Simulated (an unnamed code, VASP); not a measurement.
## One calculation of Mo6CO, two programs

```
CELL_PARAMETERS angstrom
4.46954 0.00000 0.00000
-2.23477 3.87073 0.00000
0.00000 0.00000 22.25944
ATOMIC_POSITIONS crystal
Mo 0.66667 0.33333 0.17970
Mo 0.33333 0.66667 0.22069
Mo 0.00000 0.00000 0.26167
Mo 0.66667 0.33333 0.29901
Mo 0.33333 0.66667 0.33552
Mo 0.00000 0.00000 0.37105
C 0.16667 0.33333 0.46360
O 0.31140 0.62281 0.47709
```

Alike in both runs: task single point; functional PBE; k mesh 6 × 6 × 1; occupations gaussian, width 0.1 eV; no spin polarisation.

|  | VASP | unnamed code |
| --- | --- | --- |
| version | VASP 6.6.1 | unnamed code |
| potentials or method | VASP PAW PBE potentials, release 64 (Mo_sv, C, O) | scalar-relativistic, plane waves, PAW |
| plane-wave cutoff (eV) | 520 | 420 |
| valence electrons in the cell | 94 | 94 |

```tsv
	VASP	unnamed code	unnamed code less VASP
rms of the force components (eV/Å)	0.728	0.707	-0.0211
```

Atom by atom the forces differ by 0.231 eV/Å (rms over components).

Cost of the runs:

- unnamed code: 3.8 s of wall time on 2 threads of an AMD EPYC 9R45 (Zen 5), started by `dft run input.yaml --threads 2 --pin off --max-ram 6144MiB --backend cpu --events-out ev --progress --plain --runs-dir out`.

Each time is that of a single run on a shared host, so it is rough. A run may also have computed things that aren't shown. The unnamed code was a development build. These times show the scale of the cost.
